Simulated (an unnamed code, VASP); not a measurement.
**C: VASP beside the unnamed code**

```
C
1.0
     2.53730    0.02382   -0.00717
    -1.24802    2.18325   -0.00916
    -0.02341   -0.04806    8.14470
C
8
Cartesian
  0.3091 -0.1742 0.6751
  0.3714 0.3292 4.7332
  -0.2094 -0.4949 3.4264
  -0.6196 -0.1290 7.4595
  -0.0076 1.1836 1.1103
  1.1517 0.6304 5.5003
  -0.2486 1.8364 2.5823
  1.7380 1.0404 7.0591
```

Change from the starting cell: all atoms moved at random (sigma 0.3 Å a component), cell strained at random (sigma 0.01).

Alike in both runs: task single point; functional r2SCAN; k mesh 12 × 12 × 4; occupations gaussian, width 0.05 eV; no spin polarisation.

|  | VASP | unnamed code |
| --- | --- | --- |
| version | VASP 6.6.1 | unnamed code |
| potentials or method | VASP PAW PBE potentials, release 64 (C) | scalar-relativistic, plane waves, PAW |
| plane-wave cutoff (eV) | 520 | 500 |
| valence electrons in the cell | 32 | 32 |

```tsv
	VASP	unnamed code	unnamed code less VASP
gap on the k mesh at the Fermi level (eV)	none	none	-
pressure (GPa)	73.7	72.3	-1.35
traceless stress, the component that is largest in VASP (GPa)	-37.14	-37.25	-0.103
rms of the force components (eV/Å)	7.391	7.279	-0.1123
```

VASP's potentials were made for PBE, not for r2SCAN. Atom by atom the forces differ by 0.138 eV/Å (rms over components). A gap of «none» marks a metal or a gap that the smearing closes. Both programs put the cell under a high pressure, so it lies far from rest at this level.

Noted on VASP's run: the cell as given lies far from equilibrium.

Cost of the runs:

- unnamed code: 30 s of wall time on 2 threads of an Intel Xeon Platinum 8375C (Ice Lake), started by `dft run input.yaml --threads 2 --pin off --max-ram 5120MiB --backend cpu --events-out ev --progress --plain --runs-dir out`.

Each run was timed once on a shared host, so it is rough. A time includes anything else that the run computed. The unnamed code was a development build.
